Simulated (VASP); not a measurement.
# Ge3P5 (Pm-3m) in VASP: a series of runs

Runs on Ge3P5. Level: PBE. Tasks: single point, relaxation of cell and atoms.

All numbers are computed with VASP 6.6.1; they aren't measurements. Logs are shortened: lines on timing, memory, paths and dates and some standing lists are left out, and cuts for length are marked.

## (1) The cell of the first run

Symmetry: Pm-3m, No. 221, cubic system. Conventional cell: a = 5.122 Å, b = 5.122 Å, c = 5.122 Å, α = 90.00°, β = 90.00°, γ = 90.00°. Within 3.4 Å of Ge (site symmetry 4/mmm) lie 6 P at 2.56 Å. Within 3.4 Å of P (site symmetry m-3m) lie 6 Ge at 2.56 Å. P (site symmetry 4/mmm) has 4 Ge at 2.56 Å and 2 P at 2.56 Å within 3.4 Å. Within 3.4 Å of P (site symmetry m-3m) lie 6 P at 2.56 Å.

## (2) Single point, PBE

Contents of INCAR:

```
  PREC = Accurate
  ENCUT = 520
  EDIFF = 1E-6
  ISMEAR = 0
  SIGMA = 0.1
  LREAL = False
  LASPH = True
  NELM = 60
  ALGO = Normal
  ISIF = 2
  LWAVE = False
  LCHARG = False
  GGA = PE
  NBANDS = 44
```

Contents of KPOINTS:

```
Automatic mesh
0
Gamma
  6 6 6
```

Contents of POSCAR:

```
Ge3P5
1.0
    5.1222815586      0.0000000000      0.0000000000
    0.0000000000      5.1222815586      0.0000000000
    0.0000000000      0.0000000000      5.1222815586
Ge P
3 5
Direct
    0.0000000000      0.5000000000      0.5000000000
    0.5000000000      0.0000000000      0.5000000000
    0.5000000000      0.5000000000      0.0000000000
    0.5000000000      0.5000000000      0.5000000000
    0.5000000000      0.0000000000      0.0000000000
    0.0000000000      0.0000000000      0.0000000000
    0.0000000000      0.5000000000      0.0000000000
    0.0000000000      0.0000000000      0.5000000000
```

Potentials or basis: VASP PAW PBE potentials, release 64 (Ge_d, P).

Run with:

```console
cat potpaw_PBE.64/Ge_d/POTCAR potpaw_PBE.64/P/POTCAR > POTCAR
mpirun -np 1 vasp_std > vasp.out
```

OUTCAR:

```text
PREC = Accurate
   ENCUT = 520
   EDIFF = 1E-6
   ISMEAR = 0
   LREAL = False
   LASPH = True
   NELM = 60
   ISIF = 2
   GGA = PE

 ion  position               nearest neighbor table
   1  0.000  0.500  0.500-   4 2.56   7 2.56   8 2.56   7 2.56   8 2.56   4 2.56
   2  0.500  0.000  0.500-   4 2.56   5 2.56   8 2.56   5 2.56   4 2.56   8 2.56
   3  0.500  0.500  0.000-   4 2.56   5 2.56   7 2.56   4 2.56   5 2.56   7 2.56
   4  0.500  0.500  0.500-   1 2.56   2 2.56   3 2.56   3 2.56   2 2.56   1 2.56
   5  0.500  0.000  0.000-   2 2.56   3 2.56   6 2.56   2 2.56   3 2.56   6 2.56
   6  0.000  0.000  0.000-   5 2.56   7 2.56   8 2.56   8 2.56   7 2.56   5 2.56
   7  0.000  0.500  0.000-   1 2.56   3 2.56   6 2.56   1 2.56   6 2.56   3 2.56
   8  0.000  0.000  0.500-   1 2.56   2 2.56   6 2.56   6 2.56   1 2.56   2 2.56

  LATTYP: Found a simple cubic cell.
 ALAT       =     5.1222815586

  Lattice vectors:

 A1 = (   5.1222815586,   0.0000000000,   0.0000000000)
 A2 = (   0.0000000000,   5.1222815586,   0.0000000000)
 A3 = (   0.0000000000,   0.0000000000,   5.1222815586)

Analysis of symmetry for initial positions (statically):
=====================================================================
 Subroutine PRICEL returns:
 Original cell was already a primitive cell.

 Routine SETGRP: Setting up the symmetry group for a
 simple cubic supercell.

 Subroutine GETGRP returns: Found 48 space group operations
 (whereof 48 operations were pure point group operations)
 out of a pool of 48 trial point group operations.

The static configuration has the point symmetry O_h .

Analysis of symmetry for dynamics (positions and initial velocities):
=====================================================================
 Subroutine PRICEL returns:
 Original cell was already a primitive cell.

 Routine SETGRP: Setting up the symmetry group for a
 simple cubic supercell.

 Subroutine GETGRP returns: Found 48 space group operations
 (whereof 48 operations were pure point group operations)
 out of a pool of 48 trial point group operations.

The dynamic configuration has the point symmetry O_h .

 Subroutine INISYM returns: Found 48 space group operations
 (whereof 48 operations are pure point group operations),
 and found     1 'primitive' translations

----------------------------------------------------------------------------------------

                                     Primitive cell

  volume of cell :     134.3972

  direct lattice vectors                    reciprocal lattice vectors
     5.122281559  0.000000000  0.000000000     0.195225504  0.000000000  0.000000000
     0.000000000  5.122281559  0.000000000     0.000000000  0.195225504  0.000000000
     0.000000000  0.000000000  5.122281559     0.000000000  0.000000000  0.195225504

  length of vectors
     5.122281559  5.122281559  5.122281559     0.195225504  0.195225504  0.195225504

  position of ions in fractional coordinates (direct lattice)
     0.000000000  0.500000000  0.500000000
     0.500000000  0.000000000  0.500000000
     0.500000000  0.500000000  0.000000000
     0.500000000  0.500000000  0.500000000
     0.500000000  0.000000000  0.000000000
     0.000000000  0.000000000  0.000000000
     0.000000000  0.500000000  0.000000000
     0.000000000  0.000000000  0.500000000

  ion indices of the primitive-cell ions
   primitive index   ion index
                 1           1
                 2           2
                 3           3
                 4           4
                 5           5
                 6           6
                 7           7
                 8           8

----------------------------------------------------------------------------------------

 KPOINTS: Automatic mesh

Automatic generation of k-mesh.
 Grid dimensions read from file:
 generate k-points for:    6    6    6

 Generating k-lattice:

  Cartesian coordinates                     Fractional coordinates (reciprocal lattice)
     0.032537584  0.000000000  0.000000000     0.166666667  0.000000000  0.000000000
     0.000000000  0.032537584  0.000000000     0.000000000  0.166666667  0.000000000
     0.000000000  0.000000000  0.032537584     0.000000000  0.000000000  0.166666667

  Length of vectors
     0.032537584  0.032537584  0.032537584

  Shift w.r.t. Gamma in fractional coordinates (k-lattice)
     0.000000000  0.000000000  0.000000000

 Subroutine IBZKPT returns following result:
 ===========================================

 Found     20 irreducible k-points:

 Following reciprocal coordinates:
            Coordinates               Weight
  0.000000  0.000000  0.000000      1.000000
  0.166667  0.000000  0.000000      6.000000
  0.333333  0.000000  0.000000      6.000000
  0.500000  0.000000  0.000000      3.000000
  0.166667  0.166667  0.000000     12.000000
  0.333333  0.166667  0.000000     24.000000
[... 12 lines left out ...]
  0.500000  0.500000  0.333333      6.000000
  0.500000  0.500000  0.500000      1.000000
   k-points           NKPTS =     20   k-points in BZ     NKDIM =     20   number of bands    NBANDS=     44
   number of dos      NEDOS =    301   number of ions     NIONS =      8
   total plane-waves  NPLWV =  64000
   dimension x,y,z NGX =    40 NGY =   40 NGZ =   40
   dimension x,y,z NGXF=    80 NGYF=   80 NGZF=   80
   ions per type =               3   5
   NGX,Y,Z   is equivalent  to a cutoff of  12.98, 12.98, 12.98 a.u.
   NGXF,Y,Z  is equivalent  to a cutoff of  25.96, 25.96, 25.96 a.u.
 SYSTEM =  unknown system
   PREC   = accura    normal or accurate (medium, high low for compatibility)
   ISTART =      0    job   : 0-new  1-cont  2-samecut
   ICHARG =      2    charge: 1-file 2-atom 10-const
   ISPIN  =      1    spin polarized calculation?
   LNONCOLLINEAR =      F non collinear calculations
   LSORBIT =      F    spin-orbit coupling
   LASPH  =      T    aspherical Exc in radial PAW
   ENCUT  =  520.0 eV  38.22 Ry    6.18 a.u.   9.52  9.52  9.52*2*pi/ulx,y,z
   NELM   =     60;   NELMIN=  2; NELMDL= -5     # of ELM steps
   EDIFF  = 0.1E-05   stopping-criterion for ELM
   LREAL  =      F    real-space projection
   EDIFFG = 0.1E-04   stopping-criterion for IOM
   NSW    =      0    number of steps for IOM
   IBRION =     -1    ionic relax: 0-MD 1-quasi-New 2-CG
   NFREE  =      0    steps in history (QN), initial steepest desc. (CG)
   ISIF   =      2    stress and relaxation
   ISYM   =      2    0-nonsym 1-usesym 2-fastsym
   POTIM  = 0.5000    time-step for ionic-motion
   TEBEG  =    0.0;   TEEND  =   0.0 temperature during run
   PSTRESS=    0.0 pullay stress
   NELECT =      67.0000    total number of electrons
   NUPDOWN=      -1.0000    fix difference up-down
   EMIN   =  10.00;   EMAX   =-10.00  energy-range for DOS
   EFERMI =   0.00;   METHOD = LEGACY
   ISMEAR =     0;   SIGMA  =   0.10  broadening in eV -4-tet -1-fermi 0-gaus
   EFERMI_NEDOS =   21; number of points for ismear=-14 and -15
   IALGO  =     38    algorithm
   IMIX   =      4    mixing-type and parameters
     AMIX     =   0.40;   BMIX     =  1.00
     AMIX_MAG =   1.60;   BMIX_MAG =  1.00
  volume/ion in A,a.u.               =      16.80       113.37
  Fermi-wavevector in a.u.,A,eV,Ry     =   1.298085  2.453024 22.926137  1.685024
  Thomas-Fermi vector in A             =   2.429436
   LORBIT       =      0    0 simple, 1 ext, 2 COOP (PROOUT), +10 PAW based schemes
   GGA     = PE    functional components
   LHFCALC =     F    Hartree Fock is set to
   AEXX    =    0.0000 exact exchange contribution
   IVDW    =     0    specifies the selected vdW correction
   LEPSILON=     F    determine dielectric tensor
   LRPA    =     F    only Hartree local field effects (RPA)
 non-spin polarized calculation
 Gauss-broadening in eV      SIGMA  =   0.10
  energy-cutoff  :      520.00
  volume of cell :      134.40
 maximum number of plane-waves:      3695
 NGX is ok and might be reduce to    40

 number of electron      66.9999982 magnetization

 Free energy of the ion-electron system (eV)
  ---------------------------------------------------
  ext. energy  EPLUGINS =         0.00000000
  ---------------------------------------------------
  free energy    TOTEN  =       -39.54599163 eV

  energy without entropy =      -39.53018094  energy(sigma->0) =      -39.53808628

 E-fermi :   7.5363     XC(G=0): -11.0617

 val. band max:        7.5321466737   @ k =   0.5000   0.5000   0.0000
 cond. band min:       7.5665252830   @ k =   0.5000   0.5000   0.3333
 fundamental gap:      0.0343786094
 Fermi energy:         7.5362982937

 k-point     1 :       0.0000    0.0000    0.0000
  band No.  band energies     occupation
      1     -17.0805      2.00000
      2     -17.0574      2.00000
      3     -17.0574      2.00000
      4     -17.0494      2.00000
      5     -17.0494      2.00000
      6     -17.0440      2.00000
[... 36 lines left out ...]
     43      13.4847      0.00000
     44      13.4847      0.00000

 k-point     2 :       0.1667    0.0000    0.0000
  band No.  band energies     occupation
      1     -17.0785      2.00000
      2     -17.0572      2.00000
      3     -17.0559      2.00000
      4     -17.0505      2.00000
      5     -17.0493      2.00000
      6     -17.0439      2.00000
[... 36 lines left out ...]
     43      13.9670      0.00000
     44      14.1005      0.00000

 k-point     3 :       0.3333    0.0000    0.0000
  band No.  band energies     occupation
      1     -17.0738      2.00000
      2     -17.0576      2.00000
      3     -17.0530      2.00000
      4     -17.0524      2.00000
      5     -17.0490      2.00000
      6     -17.0436      2.00000
[... 36 lines left out ...]
     43      13.3512      0.00000
     44      13.3512      0.00000

 k-point     4 :       0.5000    0.0000    0.0000
  band No.  band energies     occupation
      1     -17.0705      2.00000
      2     -17.0589      2.00000
      3     -17.0539      2.00000
      4     -17.0506      2.00000
      5     -17.0481      2.00000
      6     -17.0435      2.00000
[... 694 lines left out ...]
     43      11.5504      0.00000
     44      11.6737      0.00000

 k-point    19 :       0.5000    0.5000    0.3333
  band No.  band energies     occupation
      1     -17.0594      2.00000
      2     -17.0592      2.00000
      3     -17.0592      2.00000
      4     -17.0496      2.00000
      5     -17.0496      2.00000
      6     -17.0487      2.00000
[... 36 lines left out ...]
     43      10.2193      0.00000
     44      10.3205      0.00000

 k-point    20 :       0.5000    0.5000    0.5000
  band No.  band energies     occupation
      1     -17.0592      2.00000
      2     -17.0592      2.00000
      3     -17.0592      2.00000
      4     -17.0497      2.00000
      5     -17.0497      2.00000
      6     -17.0497      2.00000
[... 36 lines left out ...]
     43       9.5937      0.00000
     44       9.7025      0.00000

------------------------ aborting loop because EDIFF is reached ----------------------------------------

  FORCE on cell =-STRESS in cart. coord.  units (eV):
  Direction    XX          YY          ZZ          XY          YZ          ZX
  --------------------------------------------------------------------------------------
  -------------------------------------------------------------------------------------
  Total       -0.1011195     -0.1011195     -0.1011195      0.0000000      0.0000000     -0.0000000
  in kB       -1.2054661     -1.2054661     -1.2054661      0.0000000      0.0000000     -0.0000000
  external PRESSURE =      -1.2054661 kB  Pullay stress =       0.0000000 kB

 VOLUME and BASIS-vectors are now :
 -----------------------------------------------------------------------------
  energy-cutoff  :      520.00
  volume of cell :      134.40
      direct lattice vectors                 reciprocal lattice vectors
     5.122281559  0.000000000  0.000000000     0.195225504  0.000000000  0.000000000
     0.000000000  5.122281559  0.000000000     0.000000000  0.195225504  0.000000000
     0.000000000  0.000000000  5.122281559     0.000000000  0.000000000  0.195225504

 POSITION                                       TOTAL-FORCE (eV/Angst)
 -----------------------------------------------------------------------------------
      0.00000      2.56114      2.56114         0.000000      0.000000      0.000000
      2.56114      0.00000      2.56114         0.000000      0.000000      0.000000
      2.56114      2.56114      0.00000         0.000000      0.000000      0.000000
      2.56114      2.56114      2.56114         0.000000      0.000000      0.000000
      2.56114      0.00000      0.00000         0.000000      0.000000      0.000000
      0.00000      0.00000      0.00000         0.000000      0.000000      0.000000
      0.00000      2.56114      0.00000         0.000000      0.000000      0.000000
      0.00000      0.00000      2.56114         0.000000      0.000000      0.000000
 -----------------------------------------------------------------------------------
    total drift:                               -0.000000      0.000000     -0.000000

  FREE ENERGIE OF THE ION-ELECTRON SYSTEM (eV)
  ---------------------------------------------------
  free  energy   TOTEN  =       -39.5459916265 eV

  energy  without entropy=      -39.5301809381  energy(sigma->0) =      -39.53808628
```

Wall time 48 s (1 thread of Intel Xeon 6975P-C (Granite Rapids), shared host); peak memory 0.28 GiB.

Results:

| Property | Result |
| --- | --- |
| Free energy | -39.5460 eV |
| Pressure | -0.1 GPa |
| Band gap on the k mesh | zero (an odd number of electrons rules out a gap without spin polarisation) |

Levels at points of the mesh, in eV from the Fermi level:
```csv
k point,band 31,band 32,band 33,band 34,band 35,band 36,band 37,band 38
"(0.00, 0.00, 0.00)",-3.67,-1.14,-1.06,-1.06,-1.06,2.35,2.35,2.35
"(0.50, 0.00, 0.00)",-2.60,-1.82,-1.64,0.93,1.35,1.51,2.66,3.44
"(0.50, 0.50, 0.00)",-1.03,-0.28,0.00,0.00,0.40,1.61,1.61,2.32
"(0.50, 0.50, 0.50)",-0.47,-0.47,-0.47,-0.47,1.11,1.11,1.16,1.16
```

Caveat: an odd number of electrons without spin polarisation forces a metal; a magnetic or distorted state may lie lower.

(Continued in part 2 of 2.)

The gap in the log of VASP goes by the Fermi energy; the results here count the filled bands.